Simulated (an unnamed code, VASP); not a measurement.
HfTeS in VASP and in the unnamed code

```xyz
3
Lattice="3.8154 0.0000 0.0000 -1.9077 3.3042 0.0000 0.0000 0.0000 6.6061" Properties=species:S:1:pos:R:3 pbc="T T T"
Hf    0.0000    2.2028    0.1973
Te    0.0000    0.0000    4.9376
S     1.9077    1.1014    1.4713
```

Alike in both runs: task single point; functional r2SCAN; k mesh 6 × 6 × 2; no spin polarisation.

|  | VASP | unnamed code |
| --- | --- | --- |
| version | VASP 6.6.1 | unnamed code |
| potentials or method | VASP PAW PBE potentials, release 64 (Hf_pv, Te, S), cutoff 550 eV | plane waves, PAW |
| occupations | gaussian, width 0.01 eV | fixed |
| valence electrons in the cell | 22 | 48 |

The unnamed code gave:

```
gap on the k mesh at the Fermi level (eV) : 0.13
```

Task: Estimate VASP's values.

Result: gap on the k mesh at the Fermi level (eV): 0.14.

VASP's potentials were made for PBE, not for r2SCAN. VASP's potentials hold 22 valence electrons a cell and the unnamed code's 48, so a difference there can come from the potentials and not from the codes.

The k mesh is coarse, so the values compare programs but aren't converged. Neither program's run includes spin-orbit coupling.
